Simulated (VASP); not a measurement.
# AlSi7O15 (a cell with a defect) in VASP: notebook, part 3 of 3

VASP 6.6.1. The steps go on from the part before.

## (4) Single point, PBE, collinear spin

Contents of INCAR:

```
ALGO = Normal
EDIFF = 1E-6
ENCUT = 520
GGA = PE
GGA_COMPAT = F
ISIF = 2
ISMEAR = -1
ISPIN = 2
LASPH = T
LCHARG = F
LORBIT = 11
LREAL = F
LWAVE = F
MAGMOM = 0 0 0 0.07 0 0 0 0.01 0 0 0 0.04 0 0 0.02 0 0.02 0 0 0.02 0.05 0 0.05
NBANDS = 82
NELM = 200
NUPDOWN = 1.0
PREC = Accurate
SIGMA = 0.01
```

Contents of KPOINTS:

```
k-points
0
Gamma
  1 1 1
```

Contents of POSCAR:

```
AlSi7O15
1.0
    0.0000000000      5.0813926894      7.0944098913
    5.0813926894      0.0000000000      7.0944098913
    5.0813926894      5.0813926894      0.0000000000
Si Al O
7 1 15
Direct
    0.2466389574      0.2542296407      0.4632997282
    0.7365637188      0.7588386134      0.9601502830
    0.0784297449      0.6621081117      0.1239992404
    0.5893599686      0.1719106551      0.6082017706
    0.4192032027      0.8366731223      0.3753237626
    0.9270370881      0.3253225557      0.8865405051
    0.0190408742     -0.0040456803      0.2862612355
    0.5209606460      0.4918266238      0.7867633925
    0.0948420412      0.2325038106      0.6795899821
    0.5452307826      0.7732800449      0.1468541765
    1.0328764572      0.8244495142      0.2312439595
    0.3955317444      0.2870057605      0.5033843693
    0.8728406183      0.7790873497      1.0349132835
    0.1933354623      0.8844399431      0.4182055047
    0.7223283431      0.3451335929      0.9126627652
    0.0446807410      0.1564907758      0.0811052561
    0.5462449203      0.6433031639      0.5501555555
    0.3900192079      0.0442221258      0.3710045666
    0.8746600665      0.5480732950      0.8717327815
    0.2786679009      0.5911903603      0.9374501746
    0.7913029681      0.1378314085      0.4320092340
    0.1059233430      0.4591888391      0.3020029541
    0.6323327682      0.9598254857      0.7715033453
```

Potentials or basis: VASP PAW PBE potentials, release 64 (Si, Al, O).

Started as:

```bash
cat potpaw_PBE.64/Si/POTCAR potpaw_PBE.64/Al/POTCAR potpaw_PBE.64/O/POTCAR > POTCAR
mpirun -np 1 vasp_gam > vasp.out
```

OUTCAR:

```text
EDIFF = 1E-6
   ENCUT = 520
   GGA = PE
   ISIF = 2
   ISMEAR = -1
   ISPIN = 2
   LASPH = T
   LORBIT = 11
   LREAL = F
   NELM = 200
   NUPDOWN = 1.0
   PREC = Accurate

 ion  position               nearest neighbor table
   1  0.247  0.254  0.463-   9 1.61  22 1.62  18 1.63  12 1.65   4 3.11   3 3.11   6 3.11   5 3.13

   2  0.737  0.759  0.960-  13 1.62  10 1.62  19 1.63  23 1.64   5 3.07   3 3.12
   3  0.078  0.662  0.124-  20 1.60  22 1.63  13 1.63  11 1.63   1 3.11   2 3.12
   4  0.589  0.172  0.608-  21 1.61  23 1.61  12 1.62   1 3.11   8 3.15
   5  0.419  0.837  0.375-  17 1.61  10 1.63  14 1.64  18 1.64   7 3.04   2 3.07   1 3.13   8 3.14

   6  0.927  0.325  0.887-  15 1.61   9 1.63  16 1.63  19 1.64   7 3.03   8 3.10   1 3.11
   7  0.019  0.996  0.286-  11 1.62  16 1.62  14 1.62  21 1.64   6 3.03   5 3.04
   8  0.521  0.492  0.787-  20 1.69  17 1.71  15 1.71   6 3.10   5 3.14   4 3.15
   9  0.095  0.233  0.680-   1 1.61   6 1.63
  10  0.545  0.773  0.147-   2 1.62   5 1.63
  11  0.033  0.824  0.231-   7 1.62   3 1.63
  12  0.396  0.287  0.503-   4 1.62   1 1.65
  13  0.873  0.779  0.035-   2 1.62   3 1.63
  14  0.193  0.884  0.418-   7 1.62   5 1.64
  15  0.722  0.345  0.913-   6 1.61   8 1.71
  16  0.045  0.156  0.081-   7 1.62   6 1.63
  17  0.546  0.643  0.550-   5 1.61   8 1.71
  18  0.390  0.044  0.371-   1 1.63   5 1.64
  19  0.875  0.548  0.872-   2 1.63   6 1.64
  20  0.279  0.591  0.937-   3 1.60   8 1.69
  21  0.791  0.138  0.432-   4 1.61   7 1.64
  22  0.106  0.459  0.302-   1 1.62   3 1.63
  23  0.632  0.960  0.772-   4 1.61   2 1.64

  LATTYP: Found a body centered tetragonal cell.
 ALAT       =     7.1861744571
 C/A-ratio  =     1.9744608021

  Lattice vectors:

 A1 = (  -5.0813926894,   0.0000000000,   7.0944098913)
 A2 = (   5.0813926894,   0.0000000000,   7.0944098913)
 A3 = (   0.0000000000,   5.0813926894,  -7.0944098913)

Analysis of symmetry for initial positions (statically):
=====================================================================
 Subroutine PRICEL returns:
 Original cell was already a primitive cell.

 Routine SETGRP: Setting up the symmetry group for a
 body centered tetragonal supercell.

 Subroutine GETGRP returns: Found  1 space group operations
 (whereof  1 operations were pure point group operations)
 out of a pool of 16 trial point group operations.

The static configuration has the point symmetry C_1 .

Analysis of symmetry for dynamics (positions and initial velocities):
=====================================================================
 Subroutine PRICEL returns:
 Original cell was already a primitive cell.

 Routine SETGRP: Setting up the symmetry group for a
 body centered tetragonal supercell.

 Subroutine GETGRP returns: Found  1 space group operations
 (whereof  1 operations were pure point group operations)
 out of a pool of 16 trial point group operations.

The dynamic configuration has the point symmetry C_1 .

Analysis of structural, dynamic, and magnetic symmetry:
=====================================================================
 Subroutine PRICEL returns:
 Original cell was already a primitive cell.

 Routine SETGRP: Setting up the symmetry group for a
 body centered tetragonal supercell.

 Subroutine GETGRP returns: Found  1 space group operations
[... 131 lines left out ...]
   PSTRESS=    0.0 pullay stress
   NELECT =     121.0000    total number of electrons
   NUPDOWN=       1.0000    fix difference up-down
   EMIN   =  10.00;   EMAX   =-10.00  energy-range for DOS
   EFERMI =   0.00;   METHOD = LEGACY
   ISMEAR =    -1;   SIGMA  =   0.01  broadening in eV -4-tet -1-fermi 0-gaus
   EFERMI_NEDOS =   21; number of points for ismear=-14 and -15
   IALGO  =     38    algorithm
   IMIX   =      4    mixing-type and parameters
     AMIX     =   0.40;   BMIX     =  1.00
     AMIX_MAG =   1.60;   BMIX_MAG =  1.00
  volume/ion in A,a.u.               =      15.93       107.49
  Fermi-wavevector in a.u.,A,eV,Ry     =   1.131617  2.138446 17.423028  1.280556
  Thomas-Fermi vector in A             =   2.268316
   LORBIT       =     11    0 simple, 1 ext, 2 COOP (PROOUT), +10 PAW based schemes
   GGA     = PE    functional components
   LHFCALC =     F    Hartree Fock is set to
   AEXX    =    0.0000 exact exchange contribution
   IVDW    =     0    specifies the selected vdW correction
   LEPSILON=     F    determine dielectric tensor
   LRPA    =     F    only Hartree local field effects (RPA)
 spin polarized calculation
  energy-cutoff  :      520.00
  volume of cell :      366.36
 maximum number of plane-waves:      4932
 NGX is ok and might be reduce to    70

 number of electron     120.9999999 magnetization       1.0000734

 Free energy of the ion-electron system (eV)
  ---------------------------------------------------
  ext. energy  EPLUGINS =         0.00000000
  ---------------------------------------------------
  free energy    TOTEN  =      -177.16922870 eV

  energy without entropy =     -177.16922870  energy(sigma->0) =     -177.16922870

 E-fermi :  -0.1135     XC(G=0):  -7.9771

 val. band max:        0.5574092183   @ k =   0.0000   0.0000   0.0000
 cond. band min:       2.1802950653   @ k =   0.0000   0.0000   0.0000
 fundamental gap:      1.6228858470
 Fermi energy:         0.8790551795

 spin component 1

 k-point     1 :       0.0000    0.0000    0.0000
  band No.  band energies     occupation
      1     -19.6812      1.00000
      2     -18.9731      1.00000
      3     -18.9428      1.00000
      4     -18.8937      1.00000
      5     -18.7121      1.00000
      6     -18.6932      1.00000
[... 64 lines left out ...]
     71       8.7739      0.00000
     72       8.9815      0.00000
 Fermi energy:        -0.1135219410

 spin component 2

 k-point     1 :       0.0000    0.0000    0.0000
  band No.  band energies     occupation
      1     -19.6480      1.00000
      2     -18.9377      1.00000
      3     -18.9139      1.00000
      4     -18.8383      1.00000
      5     -18.7057      1.00000
      6     -18.6870      1.00000
[... 64 lines left out ...]
     71       8.8155      0.00000
     72       8.9913      0.00000
 [bands above 72 left out]

------------------------ aborting loop because EDIFF is reached ----------------------------------------

  FORCE on cell =-STRESS in cart. coord.  units (eV):
  Direction    XX          YY          ZZ          XY          YZ          ZX
  --------------------------------------------------------------------------------------
  -------------------------------------------------------------------------------------
  Total       -1.0697396      3.0159512      2.1802010     -0.0974542     -0.6723513     -5.1818663
  in kB       -4.6781791     13.1893412      9.5344431     -0.4261863     -2.9403231    -22.6613091
  external PRESSURE =       6.0152017 kB  Pullay stress =       0.0000000 kB

 VOLUME and BASIS-vectors are now :
 -----------------------------------------------------------------------------
  energy-cutoff  :      520.00
  volume of cell :      366.36
      direct lattice vectors                 reciprocal lattice vectors
     0.000000000  5.081392689  7.094409891    -0.098398221  0.098398221  0.070478025
     5.081392689  0.000000000  7.094409891     0.098398221 -0.098398221  0.070478025
     5.081392689  5.081392689  0.000000000     0.098398221  0.098398221 -0.070478025

 POSITION                                       TOTAL-FORCE (eV/Angst)
 -----------------------------------------------------------------------------------
      3.64605      3.60748      3.55337        -0.015203     -0.035018      0.000184
      8.73486      8.62167     10.60900        -0.007504     -0.011555      0.002207
      3.99452      1.02862      5.25368         0.052481     -0.034103     -0.011985
      3.96406      6.08528      5.40077        -0.064846     -0.038958     -0.001105
      6.15863      4.03730      8.90970        -0.030855     -0.023654      0.009646
      6.15795      9.21550      8.88475        -0.027111      0.043848      0.053180
[... 15 lines left out ...]
      3.86791      2.07283      4.00914        -0.011774      0.029928     -0.011993
      8.79756      7.13344     11.29542         0.010127      0.004604      0.006992
 -----------------------------------------------------------------------------------
    total drift:                               -0.000399     -0.000306      0.000370

  FREE ENERGIE OF THE ION-ELECTRON SYSTEM (eV)
  ---------------------------------------------------
  free  energy   TOTEN  =      -177.1692286955 eV

  energy  without entropy=     -177.1692286955  energy(sigma->0) =     -177.16922870

 total charge

# of ion       s       p       d       tot
------------------------------------------
    1        0.639   0.979   0.000   1.618
    2        0.638   0.979   0.000   1.617
    3        0.637   0.982   0.000   1.619
    4        0.670   0.930   0.000   1.601
    5        0.644   0.980   0.000   1.624
    6        0.643   0.982   0.000   1.625
[... 15 lines left out ...]
   22        1.548   3.694   0.000   5.241
   23        1.550   3.675   0.000   5.226
--------------------------------------------------
tot         28.086  62.416   0.000  90.503

 magnetization (x)

# of ion       s       p       d       tot
------------------------------------------
    1        0.003   0.003   0.000   0.006
    2        0.001   0.001   0.000   0.001
    3        0.001   0.001   0.000   0.002
    4        0.069   0.107   0.000   0.175
    5        0.001   0.000   0.000   0.002
    6        0.001   0.000   0.000   0.001
[... 15 lines left out ...]
   22        0.000   0.003   0.000   0.003
   23        0.005   0.048   0.000   0.053
--------------------------------------------------
tot          0.126   0.300   0.000   0.426
```

Run time: 2.9 min. Hardware: 1 thread of Intel Xeon 8481C, shared host; peak memory 0.76 GiB.

What came out:

```yaml
Free_energy: -177.1692 eV
Pressure: 0.6 GPa
Largest_force: 0.085 eV/Å
Net_moment: 1.00 μB per cell
Site_moments: Si +0.01, +0.00, +0.17 (each value once); Al +0.02; O +0.00, +0.04, +0.01, +0.02, +0.05 (each value once) μB
Valence_electrons_inside_the_program's_atomic_spheres: Si 1.62, 1.60 (each value once); Al 0.79; O 5.25, 5.24, 5.21, 5.23, 5.19, 5.20, 5.22 (each value once)
```

Forces on the atoms (eV/Å):
```
Si  -0.015 -0.035  0.000
Si  -0.008 -0.012  0.002
Si   0.052 -0.034 -0.012
Si  -0.065 -0.039 -0.001
Si  -0.031 -0.024  0.010
Si  -0.027  0.044  0.053
Si   0.002  0.017 -0.032
Al   0.037  0.003  0.038
O    0.021  0.001  0.002
O    0.023  0.004  0.009
O   -0.004 -0.005  0.022
O    0.042  0.041  0.029
O    0.000  0.021 -0.001
O    0.013 -0.004  0.006
O    0.002 -0.066 -0.048
O   -0.004 -0.029 -0.001
O   -0.006  0.060 -0.060
O    0.002  0.001  0.001
O    0.002 -0.009 -0.004
O   -0.060  0.017  0.021
O    0.026  0.012 -0.029
O   -0.012  0.030 -0.012
O    0.010  0.005  0.007
```

Stress tensor (GPa, compression positive):
```
-0.47 -0.04 -2.27
-0.04  1.32 -0.29
-2.27 -0.29  0.95
```

Caveat: the k points lie up to 0.98 Å⁻¹ apart, too coarse for converged energies, forces and pressures; the total moment is fixed, so each spin has its own Fermi level and the state may be an excited one.

## (5) Single point, PBE

Contents of INCAR:

```
SYSTEM = AlSi7O15
PREC     = Accurate       ! precision mode
ENCUT    = 520            ! plane-wave cutoff, eV
EDIFF    = 1E-6           ! SCF threshold, eV
ISMEAR   = -1             ! smearing method
SIGMA    = 0.01           ! smearing width, eV
LREAL    = .FALSE.        ! projectors in reciprocal space
LASPH    = .TRUE.         ! aspherical terms in the spheres
NELM     = 120            ! most SCF steps
ALGO     = Normal         ! electronic algorithm
ISIF     = 2              ! what is computed and relaxed
LWAVE    = .FALSE.        ! write WAVECAR
LCHARG   = .FALSE.        ! write CHGCAR
GGA      = PE             ! functional
NBANDS   = 78             ! bands
NELECT   = 120.0        
GGA_COMPAT= .FALSE.
```

Contents of KPOINTS:

```
Automatic mesh
0
G
  1 1 1
  0 0 0
```

Contents of POSCAR:

```
AlSi7O15
1.0
    0.0000000000      5.0813926894      7.0944098913
    5.0813926894      0.0000000000      7.0944098913
    5.0813926894      5.0813926894      0.0000000000
Si Al O
7 1 15
Direct
    0.2418556409      0.2447213450      0.4401749471
    0.7659612759      0.7328936114      0.9599914470
    0.0427900592      0.6989868349      0.1524951275
    0.6838356195      0.0265374177      0.5143197172
    0.4053824609      0.8373676729      0.3599811225
    0.9430640064      0.3225064266      0.8842388734
    0.0065424731      0.0015292517      0.3048369598
    0.4757449157      0.6064047469      0.8289802500
    0.1098629217      0.2320604292      0.6756225780
    0.5729858802      0.7510778858      0.1484125728
    0.9067544355      0.8759510674      0.3161183237
    0.4685293573      0.1795083884      0.4385207661
    0.8737356030      0.7984609449      1.0203722965
    0.2172340677      0.8219437056      0.3926103469
    0.7088121214      0.4088438549      0.9007828065
    0.0413046866      0.1227735644      0.0752251430
    0.4988474288      0.7093694367      0.5687040298
    0.2961115255      0.0858951965      0.3224419133
    0.9420740105      0.5004780036      0.9107654464
    0.2436244271      0.6919548242      1.0059776658
    0.7951587284      0.1357284007      0.4740375981
    0.1031443159      0.4803515765      0.3091908974
    0.6753903335      0.8864513548      0.7431543903
```

Started as:

```bash
cat potpaw_PBE.64/Si/POTCAR potpaw_PBE.64/Al/POTCAR potpaw_PBE.64/O/POTCAR > POTCAR
mpirun -np 1 vasp_gam > vasp.out
```

Wall time 59 s (1 thread of Intel Xeon 8481C, shared host); peak memory 0.56 GiB.

It converged, with:

```yaml
Free_energy: -179.7722 eV
Largest_force: 0.083 eV/Å
```

Forces in eV/Å, atoms in the order of the input:
```
Si  -0.020 -0.028  0.010
Si   0.016 -0.036  0.003
Si   0.033 -0.014  0.018
Si  -0.008 -0.020 -0.018
Si  -0.062 -0.006  0.007
Si  -0.045  0.069  0.011
Si  -0.042  0.016  0.004
Al  -0.003 -0.032 -0.020
O    0.033 -0.012  0.014
O    0.043  0.031  0.020
O    0.013 -0.006 -0.013
O    0.001 -0.005 -0.023
O   -0.003  0.002  0.005
O   -0.001 -0.004  0.023
O    0.027 -0.045 -0.026
O    0.007 -0.027  0.003
O    0.036  0.026 -0.050
O   -0.008  0.013  0.010
O   -0.011  0.013  0.012
O   -0.044  0.021  0.026
O    0.030  0.000  0.005
O    0.001  0.020 -0.005
O    0.008  0.023 -0.018
```

Levels at points of the mesh, in eV from the Fermi level:
| k point | band 57 | band 58 | band 59 | band 60 | band 61 | band 62 | band 63 | band 64 |
| --- | --- | --- | --- | --- | --- | --- | --- | --- |
| (0.00, 0.00, 0.00) | -0.68 | -0.59 | -0.48 | -0.30 | 4.55 | 6.75 | 7.00 | 7.27 |

Caveat: the k points lie up to 0.98 Å⁻¹ apart, too coarse for converged energies, forces and pressures; the cell carries a net charge on a neutralising background, which shifts energy and pressure; the cell is charged against a uniform background, so pressure and absolute levels hang on convention.
